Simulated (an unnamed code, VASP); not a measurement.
**Nb3Sn: VASP beside the unnamed code**

```
CELL_PARAMETERS angstrom
5.25885 0.00000 0.00000
0.00000 5.25885 0.00000
0.00000 0.00000 5.25885
ATOMIC_POSITIONS crystal
Nb 0.25000 0.00000 0.50000
Nb 0.50000 0.75000 0.00000
Nb 0.75000 0.00000 0.50000
Nb 0.50000 0.25000 0.00000
Nb 0.00000 0.50000 0.75000
Nb 0.00000 0.50000 0.25000
Sn 0.00000 0.00000 0.00000
Sn 0.50000 0.50000 0.50000
```

Alike in both runs: functional PBEsol; k mesh 8 × 8 × 8; occupations gaussian, width 0.1 eV; no spin polarisation.

The unnamed code relaxed the structure, and its values are those at the end. VASP's run is a single point on that final structure, the one shown.

```csv
,VASP,unnamed code
version,VASP 6.6.1,unnamed code
potentials or method,"VASP PAW PBE potentials, release 64 (Nb_sv, Sn_d)","scalar-relativistic, plane waves, PAW"
plane-wave cutoff (eV),590,420
valence electrons in the cell,106,106
```

|  | VASP | unnamed code | unnamed code less VASP |
| --- | --- | --- | --- |
| gap on the k mesh at the Fermi level (eV) | none | none | - |
| pressure (GPa) | -0.2 | 0.0 | +0.17 |

VASP's potentials were made for PBE, not for PBEsol. A gap of «none» marks a metal or a gap that the smearing closes. With one functional, cell and mesh, what is left measures potentials, basis and numerics.

How long it took:

|  | VASP | unnamed code |
| --- | --- | --- |
| wall time | not given | 27 s |
| run on | 4 cores (one MPI rank each) | 2 threads |
| processor | Intel Xeon 6975P-C (Granite Rapids) | Intel Xeon 6975P-C (Granite Rapids) |
| launch command | `mpirun -np 4 vasp_std > vasp.out` | `dft run input.yaml --threads 2 --pin off --max-ram 5120MiB --backend cpu --events-out ev --progress --plain --runs-dir out` |

Each run was timed once on a shared host, so it is rough. The unnamed code's time covers its whole relaxation, of 5 steps. The unnamed code was a development build. These times show the scale of the cost.
